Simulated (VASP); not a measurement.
# K2BF6 (Fm-3m) in VASP: notebook

The runs below take K2BF6 through single point, with PBE, PBE+D3(BJ).

Everything below comes from runs of VASP 6.6.1. Logs are shortened: lines on timing, memory, paths and dates and some standing lists are left out, and cuts for length are marked.

**1. The cell of the first run**

Symmetry: Fm-3m, No. 225, cubic system. The conventional cell has a = 7.900 Å, b = 7.900 Å, c = 7.900 Å, α = 90.00°, β = 90.00°, γ = 90.00°. Within 3.7 Å of K (site symmetry -43m) lie 12 F at 2.81 Å and 4 B at 3.42 Å. Within 2.2 Å of B (site symmetry m-3m) lie 6 F at 1.63 Å. F (site symmetry 4mm) has 1 B at 1.63 Å within 2.2 Å.

**2. Single point, PBE**

Input file INCAR:

```
SYSTEM = K2BF6
PREC = Accurate ; ENCUT = 600
EDIFF = 1E-6 ; ISMEAR = 1
SIGMA = 0.0206 ; LREAL = .FALSE.
LASPH = .TRUE. ; NELM = 120
ALGO = Normal ; ISIF = 2
LWAVE = .FALSE. ; LCHARG = .FALSE.
GGA = PE ; NBANDS = 42
GGA_COMPAT = .FALSE.
```

Input file KPOINTS:

```
Automatic mesh
0
G
  4 4 4
  0 0 0
```

Input file POSCAR:

```
K2BF6
1.0
    0.0000000000      3.9497530000      3.9497530000
    3.9497530000      0.0000000000      3.9497530000
    3.9497530000      3.9497530000      0.0000000000
K B F
2 1 6
Direct
    0.2500000000      0.2500000000      0.2500000000
    0.7500000000      0.7500000000      0.7500000000
    0.0000000000      0.0000000000      0.0000000000
    0.7940000000      0.2060000000      0.2060000000
    0.2060000000      0.7940000000      0.2060000000
    0.2060000000      0.7940000000      0.7940000000
    0.7940000000      0.2060000000      0.7940000000
    0.2060000000      0.2060000000      0.7940000000
    0.7940000000      0.7940000000      0.2060000000
```

Potentials or basis: VASP PAW PBE potentials, release 64 (K_sv, B, F).

Command:

```
$ cat potpaw_PBE.64/K_sv/POTCAR potpaw_PBE.64/B/POTCAR potpaw_PBE.64/F/POTCAR > POTCAR
$ mpirun -np 1 vasp_std > vasp.out
```

OUTCAR:

```text
SYSTEM = K2BF6
   PREC = Accurate
   ENCUT = 600
   EDIFF = 1E-6
   ISMEAR = 1
   LREAL = .FALSE.
   LASPH = .TRUE.
   NELM = 120
   ISIF = 2
   GGA = PE

 ion  position               nearest neighbor table
   1  0.250  0.250  0.250-   4 2.81   7 2.81   9 2.81   5 2.81   6 2.81   9 2.81   6 2.81   7 2.81
                             8 2.81   4 2.81   5 2.81   8 2.81
   2  0.750  0.750  0.750-   6 2.81   7 2.81   9 2.81   4 2.81   5 2.81   9 2.81   4 2.81   7 2.81
                             8 2.81   5 2.81   6 2.81   8 2.81
   3  0.000  0.000  0.000-   4 1.63   5 1.63   6 1.63   7 1.63   8 1.63   9 1.63
   4  0.794  0.206  0.206-   3 1.63   2 2.81   1 2.81   2 2.81   1 2.81
   5  0.206  0.794  0.206-   3 1.63   2 2.81   1 2.81   2 2.81   1 2.81
   6  0.206  0.794  0.794-   3 1.63   2 2.81   2 2.81   1 2.81   1 2.81
   7  0.794  0.206  0.794-   3 1.63   2 2.81   2 2.81   1 2.81   1 2.81
   8  0.206  0.206  0.794-   3 1.63   2 2.81   1 2.81   2 2.81   1 2.81
   9  0.794  0.794  0.206-   3 1.63   2 2.81   2 2.81   1 2.81   1 2.81

  LATTYP: Found a face centered cubic cell.
 ALAT       =     7.8995060000

  Lattice vectors:

 A1 = (   0.0000000000,   3.9497530000,   3.9497530000)
 A2 = (   3.9497530000,   0.0000000000,   3.9497530000)
 A3 = (   3.9497530000,   3.9497530000,   0.0000000000)

Analysis of symmetry for initial positions (statically):
=====================================================================
 Subroutine PRICEL returns:
 Original cell was already a primitive cell.

 Routine SETGRP: Setting up the symmetry group for a
 face centered cubic supercell.

 Subroutine GETGRP returns: Found 48 space group operations
 (whereof 48 operations were pure point group operations)
 out of a pool of 48 trial point group operations.

The static configuration has the point symmetry O_h .

Analysis of symmetry for dynamics (positions and initial velocities):
=====================================================================
 Subroutine PRICEL returns:
 Original cell was already a primitive cell.

 Routine SETGRP: Setting up the symmetry group for a
 face centered cubic supercell.

 Subroutine GETGRP returns: Found 48 space group operations
 (whereof 48 operations were pure point group operations)
 out of a pool of 48 trial point group operations.

The dynamic configuration has the point symmetry O_h .

 Subroutine INISYM returns: Found 48 space group operations
 (whereof 48 operations are pure point group operations),
 and found     1 'primitive' translations

----------------------------------------------------------------------------------------

                                     Primitive cell

  volume of cell :     123.2366

  direct lattice vectors                    reciprocal lattice vectors
     0.000000000  3.949753000  3.949753000    -0.126590194  0.126590194  0.126590194
     3.949753000  0.000000000  3.949753000     0.126590194 -0.126590194  0.126590194
     3.949753000  3.949753000  0.000000000     0.126590194  0.126590194 -0.126590194

  length of vectors
     5.585794261  5.585794261  5.585794261     0.219260648  0.219260648  0.219260648

  position of ions in fractional coordinates (direct lattice)
     0.250000000  0.250000000  0.250000000
     0.750000000  0.750000000  0.750000000
     0.000000000  0.000000000  0.000000000
     0.794000000  0.206000000  0.206000000
     0.206000000  0.794000000  0.206000000
     0.206000000  0.794000000  0.794000000
     0.794000000  0.206000000  0.794000000
     0.206000000  0.206000000  0.794000000
     0.794000000  0.794000000  0.206000000

  ion indices of the primitive-cell ions
   primitive index   ion index
                 1           1
                 2           2
                 3           3
                 4           4
                 5           5
                 6           6
                 7           7
                 8           8
                 9           9

----------------------------------------------------------------------------------------

 KPOINTS: Automatic mesh

Automatic generation of k-mesh.
 Grid dimensions read from file:
 generate k-points for:    4    4    4

 Generating k-lattice:

  Cartesian coordinates                     Fractional coordinates (reciprocal lattice)
    -0.031647549  0.031647549  0.031647549     0.250000000  0.000000000  0.000000000
     0.031647549 -0.031647549  0.031647549     0.000000000  0.250000000  0.000000000
     0.031647549  0.031647549 -0.031647549     0.000000000  0.000000000  0.250000000

  Length of vectors
     0.054815162  0.054815162  0.054815162

  Shift w.r.t. Gamma in fractional coordinates (k-lattice)
     0.000000000  0.000000000  0.000000000

 Subroutine IBZKPT returns following result:
 ===========================================

 Found      8 irreducible k-points:

 Following reciprocal coordinates:
            Coordinates               Weight
  0.000000  0.000000  0.000000      1.000000
  0.250000  0.000000  0.000000      8.000000
  0.500000  0.000000  0.000000      4.000000
  0.250000  0.250000  0.000000      6.000000
  0.500000  0.250000  0.000000     24.000000
 -0.250000  0.250000  0.000000     12.000000
  0.500000  0.500000  0.000000      3.000000
 -0.250000  0.500000  0.250000      6.000000
   k-points           NKPTS =      8   k-points in BZ     NKDIM =      8   number of bands    NBANDS=     42
   number of dos      NEDOS =    301   number of ions     NIONS =      9
   total plane-waves  NPLWV = 110592
   dimension x,y,z NGX =    48 NGY =   48 NGZ =   48
   dimension x,y,z NGXF=    96 NGYF=   96 NGZF=   96
   ions per type =               2   1   6
   NGX,Y,Z   is equivalent  to a cutoff of  14.29, 14.29, 14.29 a.u.
   NGXF,Y,Z  is equivalent  to a cutoff of  28.57, 28.57, 28.57 a.u.
 SYSTEM =  K2BF6
   PREC   = accura    normal or accurate (medium, high low for compatibility)
   ISTART =      0    job   : 0-new  1-cont  2-samecut
   ICHARG =      2    charge: 1-file 2-atom 10-const
   ISPIN  =      1    spin polarized calculation?
   LNONCOLLINEAR =      F non collinear calculations
   LSORBIT =      F    spin-orbit coupling
   LASPH  =      T    aspherical Exc in radial PAW
   ENCUT  =  600.0 eV  44.10 Ry    6.64 a.u.  11.16 11.16 11.16*2*pi/ulx,y,z
   NELM   =    120;   NELMIN=  2; NELMDL= -5     # of ELM steps
   EDIFF  = 0.1E-05   stopping-criterion for ELM
   LREAL  =      F    real-space projection
   EDIFFG = 0.1E-04   stopping-criterion for IOM
   NSW    =      0    number of steps for IOM
   IBRION =     -1    ionic relax: 0-MD 1-quasi-New 2-CG
   NFREE  =      0    steps in history (QN), initial steepest desc. (CG)
   ISIF   =      2    stress and relaxation
   ISYM   =      2    0-nonsym 1-usesym 2-fastsym
   POTIM  = 0.5000    time-step for ionic-motion
   TEBEG  =    0.0;   TEEND  =   0.0 temperature during run
   PSTRESS=    0.0 pullay stress
   NELECT =      63.0000    total number of electrons
   NUPDOWN=      -1.0000    fix difference up-down
   EMIN   =  10.00;   EMAX   =-10.00  energy-range for DOS
   EFERMI =   0.00;   METHOD = LEGACY
   ISMEAR =     1;   SIGMA  =   0.02  broadening in eV -4-tet -1-fermi 0-gaus
   EFERMI_NEDOS =   21; number of points for ismear=-14 and -15
   IALGO  =     38    algorithm
   IMIX   =      4    mixing-type and parameters
     AMIX     =   0.40;   BMIX     =  1.00
     AMIX_MAG =   1.60;   BMIX_MAG =  1.00
  volume/ion in A,a.u.               =      13.69        92.40
  Fermi-wavevector in a.u.,A,eV,Ry     =   1.309006  2.473663 23.313550  1.713498
  Thomas-Fermi vector in A             =   2.439635
   LORBIT       =      0    0 simple, 1 ext, 2 COOP (PROOUT), +10 PAW based schemes
   GGA     = PE    functional components
   LHFCALC =     F    Hartree Fock is set to
   AEXX    =    0.0000 exact exchange contribution
   IVDW    =     0    specifies the selected vdW correction
   LEPSILON=     F    determine dielectric tensor
   LRPA    =     F    only Hartree local field effects (RPA)
 non-spin polarized calculation
 Methfessel and Paxton  Order N= 1 SIGMA  =   0.02
  energy-cutoff  :      600.00
  volume of cell :      123.24
 maximum number of plane-waves:      4140
 NGX is ok and might be reduce to    48

 number of electron      63.0000006 magnetization

 Free energy of the ion-electron system (eV)
  ---------------------------------------------------
  ext. energy  EPLUGINS =         0.00000000
  ---------------------------------------------------
  free energy    TOTEN  =       -40.20831275 eV

  energy without entropy =      -40.20587564  energy(sigma->0) =      -40.20750038

 E-fermi :  -2.7767     XC(G=0):  -9.0202

 val. band max:       -2.7803034416   @ k =   0.5000   0.2500   0.0000
 cond. band min:      -2.7577225432   @ k =   0.2500   0.0000   0.0000
 fundamental gap:      0.0225808983
 Fermi energy:        -2.7766944210

 k-point     1 :       0.0000    0.0000    0.0000
  band No.  band energies     occupation
      1     -28.2749      2.00000
      2     -28.1997      2.00000
      3     -24.5869      2.00000
      4     -23.2699      2.00000
      5     -23.2699      2.00000
      6     -23.2699      2.00000
[... 34 lines left out ...]
     41      10.2481      0.00000
     42      10.2482      0.00000

 k-point     2 :       0.2500    0.0000    0.0000
  band No.  band energies     occupation
      1     -28.2594      2.00000
      2     -28.2067      2.00000
      3     -24.5947      2.00000
      4     -23.2903      2.00000
      5     -23.2644      2.00000
      6     -23.2644      2.00000
[... 34 lines left out ...]
     41      10.1772      0.00000
     42      10.2828      0.00000

 k-point     3 :       0.5000    0.0000    0.0000
  band No.  band energies     occupation
      1     -28.2296      2.00000
      2     -28.2279      2.00000
      3     -24.6027      2.00000
      4     -23.3107      2.00000
      5     -23.2588      2.00000
      6     -23.2588      2.00000
[... 34 lines left out ...]
     41      10.0296      0.00000
     42      10.0472      0.00000

 k-point     4 :       0.2500    0.2500    0.0000
  band No.  band energies     occupation
      1     -28.2562      2.00000
      2     -28.2070      2.00000
      3     -24.5976      2.00000
      4     -23.2774      2.00000
      5     -23.2774      2.00000
      6     -23.2672      2.00000
[... 34 lines left out ...]
     41      10.3480      0.00000
     42      10.3564      0.00000

 k-point     5 :       0.5000    0.2500    0.0000
  band No.  band energies     occupation
      1     -28.2357      2.00000
      2     -28.2188      2.00000
      3     -24.6057      2.00000
      4     -23.2958      2.00000
      5     -23.2721      2.00000
      6     -23.2638      2.00000
[... 34 lines left out ...]
     41      10.2953      0.00000
     42      10.3163      0.00000

 k-point     6 :      -0.2500    0.2500    0.0000
  band No.  band energies     occupation
      1     -28.2410      2.00000
      2     -28.2164      2.00000
      3     -24.6029      2.00000
      4     -23.2944      2.00000
      5     -23.2758      2.00000
      6     -23.2588      2.00000
[... 34 lines left out ...]
     41      10.0459      0.00000
     42      10.1170      0.00000

 k-point     7 :       0.5000    0.5000    0.0000
  band No.  band energies     occupation
      1     -28.2372      2.00000
      2     -28.2143      2.00000
      3     -24.6089      2.00000
      4     -23.2849      2.00000
      5     -23.2849      2.00000
      6     -23.2634      2.00000
[... 34 lines left out ...]
     41      10.4840      0.00000
     42      10.5190      0.00000

 k-point     8 :      -0.2500    0.5000    0.2500
  band No.  band energies     occupation
      1     -28.2258      2.00000
      2     -28.2258      2.00000
      3     -24.6086      2.00000
      4     -23.2871      2.00000
      5     -23.2741      2.00000
      6     -23.2741      2.00000
[... 34 lines left out ...]
     41      10.3517      0.00000
     42      10.3558      0.00000

------------------------ aborting loop because EDIFF is reached ----------------------------------------

  FORCE on cell =-STRESS in cart. coord.  units (eV):
  Direction    XX          YY          ZZ          XY          YZ          ZX
  --------------------------------------------------------------------------------------
  -------------------------------------------------------------------------------------
  Total        0.6515257      0.6515257      0.6515257     -0.0000000      0.0000000     -0.0000000
  in kB        8.4703693      8.4703693      8.4703693     -0.0000000      0.0000000     -0.0000000
  external PRESSURE =       8.4703693 kB  Pullay stress =       0.0000000 kB

 VOLUME and BASIS-vectors are now :
 -----------------------------------------------------------------------------
  energy-cutoff  :      600.00
  volume of cell :      123.24
      direct lattice vectors                 reciprocal lattice vectors
     0.000000000  3.949753000  3.949753000    -0.126590194  0.126590194  0.126590194
     3.949753000  0.000000000  3.949753000     0.126590194 -0.126590194  0.126590194
     3.949753000  3.949753000  0.000000000     0.126590194  0.126590194 -0.126590194

 POSITION                                       TOTAL-FORCE (eV/Angst)
 -----------------------------------------------------------------------------------
      1.97488      1.97488      1.97488         0.000000      0.000000      0.000000
      5.92463      5.92463      5.92463         0.000000     -0.000000     -0.000000
      0.00000      0.00000      0.00000         0.000000      0.000000     -0.000000
      1.62730      3.94975      3.94975        -0.215935      0.000000      0.000000
      3.94975      1.62730      3.94975         0.000000     -0.215935      0.000000
      6.27221      3.94975      3.94975         0.215935      0.000000      0.000000
      3.94975      6.27221      3.94975         0.000000      0.215935      0.000000
      3.94975      3.94975      1.62730         0.000000      0.000000     -0.215935
      3.94975      3.94975      6.27221         0.000000      0.000000      0.215935
 -----------------------------------------------------------------------------------
    total drift:                               -0.000000     -0.000000      0.000000

  FREE ENERGIE OF THE ION-ELECTRON SYSTEM (eV)
  ---------------------------------------------------
  free  energy   TOTEN  =       -40.2083127452 eV

  energy  without entropy=      -40.2058756363  energy(sigma->0) =      -40.20750038
```

It took 89 s on 1 thread of Intel Xeon 8481C, shared host; peak memory 0.33 GiB.

Results:

```yaml
Free_energy: -40.2083 eV
Pressure: 0.8 GPa
Largest_force: 0.216 eV/Å
Band_gap_on_the_k_mesh: zero (an odd number of electrons rules out a gap without spin polarisation)
```

Forces in eV/Å, atoms in the order of the input:
```
K    0.000  0.000  0.000
K    0.000  0.000  0.000
B    0.000  0.000  0.000
F   -0.216  0.000  0.000
F    0.000 -0.216  0.000
F    0.216  0.000  0.000
F    0.000  0.216  0.000
F    0.000  0.000 -0.216
F    0.000  0.000  0.216
```

Levels at points of the mesh, in eV from the Fermi level:
```
           k point  band 27  band 28  band 29  band 30  band 31  band 32  band 33  band 34  band 35  band 36
(0.00, 0.00, 0.00)    -0.61    -0.61    -0.61     0.06     0.06     0.06     7.87    10.50    10.50    11.08
(0.50, 0.00, 0.00)    -0.79    -0.67    -0.67    -0.07    -0.07    -0.03     9.68    10.27    11.60    11.60
(0.50, 0.50, 0.00)    -0.90    -0.75    -0.75    -0.19    -0.19     0.05    10.38    10.52    11.28    11.55
```

Caveat: an odd number of electrons without spin polarisation forces a metal; a magnetic or distorted state may lie lower.

**3. Single point, PBE**

Input file INCAR:

```
SYSTEM = K2BF6
  ALGO = Normal
  EDIFF = 1E-6
  ENCUT = 600
  GGA = PE
  GGA_COMPAT = .FALSE.
  ISIF = 2
  ISMEAR = 1
  LASPH = .TRUE.
  LCHARG = .FALSE.
  LREAL = .FALSE.
  LWAVE = .FALSE.
  NBANDS = 42
  NELECT = 64.0
  NELM = 120
  PREC = Accurate
  SIGMA = 0.0206
```

Input file KPOINTS:

```
k-points
0
G
  4 4 4
  0 0 0
```

POSCAR is that of step 2.

Potentials or basis: VASP PAW PBE potentials, release 64 (K_sv, B, F).

Command:

```
$ cat potpaw_PBE.64/K_sv/POTCAR potpaw_PBE.64/B/POTCAR potpaw_PBE.64/F/POTCAR > POTCAR
$ mpirun -np 1 vasp_std > vasp.out
```

Run time: 49 s. Hardware: 1 thread of Intel Xeon 8481C, shared host; peak memory 0.33 GiB.

The run converged. Its results:

| Quantity | Value |
| --- | --- |
| Free energy | -42.5984 eV |
| Largest force | 0.373 eV/Å |

Forces in eV/Å, atoms in the order of the input:
```
K    0.000  0.000  0.000
K    0.000  0.000  0.000
B    0.000  0.000  0.000
F    0.373  0.000  0.000
F    0.000  0.373  0.000
F   -0.373  0.000  0.000
F    0.000 -0.373  0.000
F    0.000  0.000  0.373
F    0.000  0.000 -0.373
```

Levels at points of the mesh, in eV from the Fermi level:
| k point | band 30 | band 31 | band 32 | band 33 | band 34 | band 35 |
| --- | --- | --- | --- | --- | --- | --- |
| (0.00, 0.00, 0.00) | -0.01 | -0.01 | -0.01 | 6.93 | 9.39 | 9.39 |
| (0.50, 0.00, 0.00) | -0.16 | -0.16 | -0.12 | 8.71 | 9.48 | 10.50 |
| (0.50, 0.50, 0.00) | -0.31 | -0.31 | -0.03 | 9.42 | 9.56 | 10.21 |

Caveat: the cell carries a net charge on a neutralising background, which shifts energy and pressure; the cell is charged against a uniform background, so pressure and absolute levels hang on convention.

(Part 1 of 2 ends here.)

The gap in the log of VASP goes by the Fermi energy; the results here count the filled bands.